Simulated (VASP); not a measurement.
# F (Fm-3m) in VASP: notebook

The runs below take F through electric field gradients, with PBE.

All numbers are computed with VASP 6.6.1; they aren't measurements. Logs are shortened: lines on timing, memory, paths and dates and some standing lists are left out, and cuts for length are marked.

## Step 1: The cell of the first run

Symmetry: Fm-3m, No. 225, cubic system. The conventional cell has a = 3.457 Å, b = 3.457 Å, c = 3.457 Å, α = 90.00°, β = 90.00°, γ = 90.00°. F (site symmetry m-3m) has 12 F at 2.44 Å within 3.2 Å.

## Step 2: Electric field gradients, PBE (volume scaled by 1.02)

The input, INCAR:

```
PREC = Accurate
ENCUT = 520
EDIFF = 1E-8
ISMEAR = -1
SIGMA = 0.05
LREAL = False
LASPH = True
NELM = 100
ALGO = Normal
ISIF = 2
LWAVE = False
LCHARG = False
GGA = PE
LEFG = True
NBANDS = 10
```

The input, KPOINTS:

```
regular mesh
0
Gamma
  16 16 16
```

The input, POSCAR:

```
F
1.0
    0.0000000000      1.7286607873      1.7286607873
    1.7286607873      0.0000000000      1.7286607873
    1.7286607873      1.7286607873      0.0000000000
F
1
Direct
    0.0000000000      0.0000000000      0.0000000000
```

Potentials or basis: VASP PAW PBE potentials, release 64 (F).

Run with:

```
$ cat potpaw_PBE.64/F/POTCAR > POTCAR
$ mpirun -np 1 vasp_std > vasp.out
```

OUTCAR:

```text
PREC = Accurate
   ENCUT = 520
   EDIFF = 1E-8
   ISMEAR = -1
   LREAL = False
   LASPH = True
   NELM = 100
   ISIF = 2
   GGA = PE

 ion  position               nearest neighbor table
   1  0.000  0.000  0.000-

  LATTYP: Found a face centered cubic cell.
 ALAT       =     3.4573215746

  Lattice vectors:

 A1 = (   0.0000000000,   1.7286607873,   1.7286607873)
 A2 = (   1.7286607873,   0.0000000000,   1.7286607873)
 A3 = (   1.7286607873,   1.7286607873,   0.0000000000)

Analysis of symmetry for initial positions (statically):
=====================================================================
 Subroutine PRICEL returns:
 Original cell was already a primitive cell.

 Routine SETGRP: Setting up the symmetry group for a
 face centered cubic supercell.

 Subroutine GETGRP returns: Found 48 space group operations
 (whereof 48 operations were pure point group operations)
 out of a pool of 48 trial point group operations.

The static configuration has the point symmetry O_h .

Analysis of symmetry for dynamics (positions and initial velocities):
=====================================================================
 Subroutine PRICEL returns:
 Original cell was already a primitive cell.

 Routine SETGRP: Setting up the symmetry group for a
 face centered cubic supercell.

 Subroutine GETGRP returns: Found 48 space group operations
 (whereof 48 operations were pure point group operations)
 out of a pool of 48 trial point group operations.

The dynamic configuration has the point symmetry O_h .

 Subroutine INISYM returns: Found 48 space group operations
 (whereof 48 operations are pure point group operations),
 and found     1 'primitive' translations

----------------------------------------------------------------------------------------

                                     Primitive cell

  volume of cell :      10.3314

  direct lattice vectors                    reciprocal lattice vectors
     0.000000000  1.728660787  1.728660787    -0.289241246  0.289241246  0.289241246
     1.728660787  0.000000000  1.728660787     0.289241246 -0.289241246  0.289241246
     1.728660787  1.728660787  0.000000000     0.289241246  0.289241246 -0.289241246

  length of vectors
     2.444695530  2.444695530  2.444695530     0.500980534  0.500980534  0.500980534

  position of ions in fractional coordinates (direct lattice)
     0.000000000  0.000000000  0.000000000

  ion indices of the primitive-cell ions
   primitive index   ion index
                 1           1

----------------------------------------------------------------------------------------

 KPOINTS: regular mesh

Automatic generation of k-mesh.
 Grid dimensions read from file:
 generate k-points for:   16   16   16

 Generating k-lattice:

  Cartesian coordinates                     Fractional coordinates (reciprocal lattice)
    -0.018077578  0.018077578  0.018077578     0.062500000  0.000000000  0.000000000
     0.018077578 -0.018077578  0.018077578     0.000000000  0.062500000  0.000000000
     0.018077578  0.018077578 -0.018077578     0.000000000  0.000000000  0.062500000

  Length of vectors
     0.031311283  0.031311283  0.031311283

  Shift w.r.t. Gamma in fractional coordinates (k-lattice)
     0.000000000  0.000000000  0.000000000

 Subroutine IBZKPT returns following result:
 ===========================================

 Found    145 irreducible k-points:

 Following reciprocal coordinates:
            Coordinates               Weight
  0.000000  0.000000  0.000000      1.000000
  0.062500  0.000000  0.000000      8.000000
  0.125000  0.000000  0.000000      8.000000
  0.187500  0.000000  0.000000      8.000000
  0.250000  0.000000  0.000000      8.000000
  0.312500  0.000000  0.000000      8.000000
[... 16 lines left out ...]
 -0.125000  0.062500  0.000000     24.000000
 -0.062500  0.062500  0.000000     12.000000
 [... further k-points ...]
   k-points           NKPTS =    145   k-points in BZ     NKDIM =    145   number of bands    NBANDS=     10
   number of dos      NEDOS =    301   number of ions     NIONS =      1
   total plane-waves  NPLWV =   5832
   dimension x,y,z NGX =    18 NGY =   18 NGZ =   18
   dimension x,y,z NGXF=    36 NGYF=   36 NGZF=   36
   ions per type =               1
   NGX,Y,Z   is equivalent  to a cutoff of  12.24, 12.24, 12.24 a.u.
   NGXF,Y,Z  is equivalent  to a cutoff of  24.48, 24.48, 24.48 a.u.
 SYSTEM =  unknown system
   PREC   = accura    normal or accurate (medium, high low for compatibility)
   ISTART =      0    job   : 0-new  1-cont  2-samecut
   ICHARG =      2    charge: 1-file 2-atom 10-const
   ISPIN  =      1    spin polarized calculation?
   LNONCOLLINEAR =      F non collinear calculations
   LSORBIT =      F    spin-orbit coupling
   LASPH  =      T    aspherical Exc in radial PAW
   ENCUT  =  520.0 eV  38.22 Ry    6.18 a.u.   4.55  4.55  4.55*2*pi/ulx,y,z
   NELM   =    100;   NELMIN=  2; NELMDL= -5     # of ELM steps
   EDIFF  = 0.1E-07   stopping-criterion for ELM
   LREAL  =      F    real-space projection
   EDIFFG = 0.1E-06   stopping-criterion for IOM
   NSW    =      0    number of steps for IOM
   IBRION =     -1    ionic relax: 0-MD 1-quasi-New 2-CG
   NFREE  =      0    steps in history (QN), initial steepest desc. (CG)
   ISIF   =      2    stress and relaxation
   ISYM   =      2    0-nonsym 1-usesym 2-fastsym
   POTIM  = 0.5000    time-step for ionic-motion
   TEBEG  =    0.0;   TEEND  =   0.0 temperature during run
   PSTRESS=    0.0 pullay stress
   NELECT =       7.0000    total number of electrons
   NUPDOWN=      -1.0000    fix difference up-down
   EMIN   =  10.00;   EMAX   =-10.00  energy-range for DOS
   EFERMI =   0.00;   METHOD = LEGACY
   ISMEAR =    -1;   SIGMA  =   0.05  broadening in eV -4-tet -1-fermi 0-gaus
   EFERMI_NEDOS =   21; number of points for ismear=-14 and -15
   IALGO  =     38    algorithm
   IMIX   =      4    mixing-type and parameters
     AMIX     =   0.40;   BMIX     =  1.00
     AMIX_MAG =   1.60;   BMIX_MAG =  1.00
  volume/ion in A,a.u.               =      10.33        69.72
  Fermi-wavevector in a.u.,A,eV,Ry     =   1.437875  2.717189 28.129826  2.067484
  Thomas-Fermi vector in A             =   2.556904
   LORBIT       =      0    0 simple, 1 ext, 2 COOP (PROOUT), +10 PAW based schemes
   GGA     = PE    functional components
   LHFCALC =     F    Hartree Fock is set to
   AEXX    =    0.0000 exact exchange contribution
   IVDW    =     0    specifies the selected vdW correction
   LEPSILON=     F    determine dielectric tensor
   LRPA    =     F    only Hartree local field effects (RPA)
 non-spin polarized calculation
  energy-cutoff  :      520.00
  volume of cell :       10.33
 maximum number of plane-waves:       291
   NGX =  9   NGY =  9   NGZ =  9

 number of electron       6.9999993 magnetization

 Free energy of the ion-electron system (eV)
  ---------------------------------------------------
  ext. energy  EPLUGINS =         0.00000000
  ---------------------------------------------------
  free energy    TOTEN  =        -0.77870054 eV

  energy without entropy =       -0.75481390  energy(sigma->0) =       -0.76675722

 E-fermi :  -3.7008     XC(G=0): -10.1939

 val. band max:       -3.7017220259   @ k =   0.3750   0.1250   0.0000
 cond. band min:      -3.6984832047   @ k =  -0.3750   0.0625   0.0000
 fundamental gap:      0.0032388212
 Fermi energy:        -3.7008444411

 k-point     1 :       0.0000    0.0000    0.0000
  band No.  band energies     occupation
      1     -25.2280      2.00000
      2      -3.1855      0.00007
      3      -3.1855      0.00007
      4      -3.1855      0.00007
      5       9.9096      0.00000
      6      31.2431      0.00000
      7      31.2431      0.00000
      8      31.2431      0.00000
      9      35.1411      0.00000
     10      41.2857      0.00000

 k-point     2 :       0.0625    0.0000    0.0000
  band No.  band energies     occupation
      1     -25.1777      2.00000
      2      -3.3728      0.00282
      3      -3.2010      0.00009
      4      -3.2010      0.00009
      5      10.1260      0.00000
      6      29.8188      0.00000
      7      31.3132      0.00000
      8      31.3132      0.00000
      9      36.5108      0.00000
     10      39.2924      0.00000
[... 274 lines left out ...]
 k-point    24 :      -0.0625    0.0625    0.0000
  band No.  band energies     occupation
      1     -25.0956      2.00000
      2      -3.6329      0.40906
      3      -3.2878      0.00052
      4      -3.1991      0.00009
      5      10.4702      0.00000
      6      28.5137      0.00000
      7      30.9306      0.00000
      8      31.6275      0.00000
      9      37.2439      0.00000
     10      37.9065      0.00000

 [... further k-points ...]
[... 5 lines left out ...]
  --------------------------------------------------------------------------------------
  -------------------------------------------------------------------------------------
  Total       -0.1024830     -0.1024830     -0.1024830     -0.0000000      0.0000000      0.0000000
  in kB      -15.8928941    -15.8928941    -15.8928941     -0.0000000      0.0000000      0.0000000
  external PRESSURE =     -15.8928941 kB  Pullay stress =       0.0000000 kB

 VOLUME and BASIS-vectors are now :
 -----------------------------------------------------------------------------
  energy-cutoff  :      520.00
  volume of cell :       10.33
      direct lattice vectors                 reciprocal lattice vectors
     0.000000000  1.728660787  1.728660787    -0.289241246  0.289241246  0.289241246
     1.728660787  0.000000000  1.728660787     0.289241246 -0.289241246  0.289241246
     1.728660787  1.728660787  0.000000000     0.289241246  0.289241246 -0.289241246

 POSITION                                       TOTAL-FORCE (eV/Angst)
 -----------------------------------------------------------------------------------
      0.00000      0.00000      0.00000        -0.000000      0.000000      0.000000
 -----------------------------------------------------------------------------------
    total drift:                                0.000000     -0.000000      0.000000

  FREE ENERGIE OF THE ION-ELECTRON SYSTEM (eV)
  ---------------------------------------------------
  free  energy   TOTEN  =        -0.7787005393 eV

  energy  without entropy=       -0.7548139048  energy(sigma->0) =       -0.76675722

 Electric field gradients (V/A^2)
---------------------------------------------------------------------
 ion       V_xx      V_yy      V_zz      V_xy      V_xz      V_yz
---------------------------------------------------------------------
   1       0.000     0.000    -0.000     0.006     0.006     0.006
---------------------------------------------------------------------

 Electric field gradients after diagonalization (V/A^2)
 (convention: |V_zz| > |V_xx| > |V_yy|)
----------------------------------------------------------------------
 ion       V_xx      V_yy      V_zz     asymmetry (V_yy - V_xx)/ V_zz
----------------------------------------------------------------------
   1      -0.006    -0.006     0.012       0.000
----------------------------------------------------------------------

           NMR quadrupolar parameters

 Cq : quadrupolar parameter    Cq=e*Q*V_zz/h
 eta: asymmetry parameters     (V_yy - V_xx)/ V_zz
 Q  : nuclear electric quadrupole moment in mb (millibarn)
----------------------------------------------------------------------
 ion       Cq(MHz)       eta       Q (mb)
----------------------------------------------------------------------
   1       0.000       0.000       1.000
----------------------------------------------------------------------
```

It took 20 s on 1 thread of Intel Xeon 6975P-C, shared host; peak memory 0.12 GiB.

Results:

| Property | Result |
| --- | --- |
| Free energy | -0.7787 eV |
| Pressure | -1.6 GPa |

Caveat: without QUAD_EFG the Cq values of the log hold for a quadrupole moment of 1 mb, not for the nuclei; an odd number of electrons without spin polarisation forces a metal; a magnetic or distorted state may lie lower.

[end of part 1 of 2]
